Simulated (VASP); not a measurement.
Write the native input for VASP 6.6.1 that does the following.

| Item | Value |
| --- | --- |
| Task | single point |
| Functional | PBE |
| Potentials or basis | VASP PAW PBE potentials, release 64 (Yb) |
| Cutoff | 520 eV |
| k mesh | 14 × 14 × 14 |
| Occupations | gaussian, width 0.15 eV |
| Spin | no spin polarisation |
| Dipole correction | no |
| Further INCAR settings | ALGO = Fast; EDIFF = 1e-06; NBANDS = 18 |

The structure of Yb lies in POSCAR:

```
Yb
1.0
   -0.1436484195      2.6117894455      2.3963168162
    2.4681410260      0.0000000000      2.2526683967
    2.6117894455      2.6117894455     -0.1436484195
Yb
1
Direct
    0.0000000000      0.0000000000      0.0000000000
```

This cell differs from its parent crystal: engineering shear strain xz -0.1100, normal strain along z -0.0825.

The input as run:

INCAR

```
SYSTEM = Yb
PREC = Accurate
ENCUT = 520
EDIFF = 1E-6
ISMEAR = 0
SIGMA = 0.15
LREAL = .FALSE.
LASPH = .TRUE.
NELM = 100
ALGO = Fast
ISIF = 2
LWAVE = .FALSE.
LCHARG = .FALSE.
GGA = PE
NBANDS = 18
```

KPOINTS

```
Automatic mesh
0
G
  14 14 14
  0 0 0
```

Potentials or basis: VASP PAW PBE potentials, release 64 (Yb).

Run with:

```console
$ cat potpaw_PBE.64/Yb/POTCAR > POTCAR
$ mpirun -np 1 vasp_std > vasp.out
```

It gave:

```
Pressure               : 1.9 GPa
Band gap on the k mesh : zero (bands 12 and 13 overlap by 0.49 eV)
```

Caveat: the cell differs from its parent crystal (engineering shear strain xz -0.1100, normal strain along z -0.0825); spin-orbit coupling is left out, which moves the levels of the heavy elements.

It took 45 min on 1 thread of Intel Xeon 8259CL, on a shared host, peak memory 0.57 GiB.
